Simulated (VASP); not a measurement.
A run of VASP 6.6.1:

The input INCAR:

```
SYSTEM = PbSe
PREC = Accurate
ENCUT = 500
EDIFF = 1E-6
ISMEAR = 0
SIGMA = 0.01
LREAL = .FALSE.
LASPH = .TRUE.
NELM = 120
ALGO = Normal
ISIF = 2
LWAVE = .FALSE.
LCHARG = .FALSE.
NBANDS = 17
GGA_COMPAT = .FALSE.
```

File KPOINTS:

```
regular mesh
0
G
  8 8 8
  0 0 0
```

The input POSCAR:

```
PbSe
1.0
    0.0000000000      2.9901624453      2.9901624453
    2.9901624453      0.0000000000      2.9901624453
    2.9901624453      2.9901624453      0.0000000000
Pb Se
1 1
Direct
    0.0000000000      0.0000000000      0.0000000000
    0.5000000000      0.5000000000      0.5000000000
```

Potentials or basis: VASP PAW LDA potentials, release 64 (Pb_d, Se).

The run is started by

```console
$ cat potpaw_LDA.64/Pb_d/POTCAR potpaw_LDA.64/Se/POTCAR > POTCAR
$ mpirun -np 1 vasp_std > vasp.out
```

Hardware: 1 thread of Intel(R) Xeon(R) Processor (Emerald Rapids), on a shared host.

Task: Estimate the wall time of this run.

Result: Wall time 14 s on 1 thread of Intel(R) Xeon(R) Processor (Emerald Rapids) (shared host), peak memory 0.17 GiB. Counts: scf iterations 12, k points 29.
